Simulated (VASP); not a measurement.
Wanted: the native input for a VASP 6.6.1 run.

```yaml
Task: single point
Functional: PBE
Potentials_or_basis: VASP PAW PBE potentials, release 64 (Sn_d, O)
Cutoff: 520 eV
k_mesh: 6 × 6 × 8
Occupations: gaussian, width 0.05 eV
Spin: no spin polarisation
Dipole_correction: no
Further_INCAR_settings: ALGO = Normal; EDIFF = 1e-06; NBANDS = 35
```

The structure of SnO2 lies in POSCAR:

```
SnO2
1.0
    4.8539386023      0.0000000000      0.0000000000
    0.0000000000      4.8539523402      0.0000000000
    0.0000000000      0.0000000000      3.2031140837
Sn O
2 4
Direct
    0.5000000000      0.5000000000      0.5000000000
    0.0000000000      0.0000000000      0.0000000000
    0.2772793161      0.2773372085      0.0000000000
    0.7772793161      0.2226627915      0.5000000000
    0.2227206839      0.7773372085      0.5000000000
    0.7227206839      0.7226627915      0.0000000000
```

This cell differs from its parent crystal: atoms shifted along a free coordinate, c/a of the conventional cell at fixed volume 0.6599.

The input as run:

INCAR

```
PREC = Accurate
ENCUT = 520
EDIFF = 1E-6
ISMEAR = 0
SIGMA = 0.05
LREAL = False
LASPH = True
NELM = 80
ALGO = Normal
ISIF = 2
LWAVE = False
LCHARG = False
GGA = PE
NBANDS = 35
```

KPOINTS

```
regular mesh
0
Gamma
  6 6 8
```

Potentials or basis: VASP PAW PBE potentials, release 64 (Sn_d, O).

Launch:

```sh
$ cat potpaw_PBE.64/Sn_d/POTCAR potpaw_PBE.64/O/POTCAR > POTCAR
$ mpirun -np 1 vasp_std > vasp.out
```

Results of the run:

| Item | Value |
| --- | --- |
| Pressure | 4.9 GPa |
| Largest force | 3.616 eV/Å |
| Band gap on the k mesh | 0.03 eV |

Caveat: the cell stands under pressure; semilocal functionals underestimate gaps, and a narrow one can read as zero; spin-orbit coupling is left out, which moves the levels of the heavy elements; forces of over 1 eV/Å act on the atoms, so gaps and moduli don't describe the material at rest.

It took 66 s on 1 thread of Intel(R) Xeon(R) 6975P-C (Granite Rapids), on a shared host, peak memory 0.28 GiB.
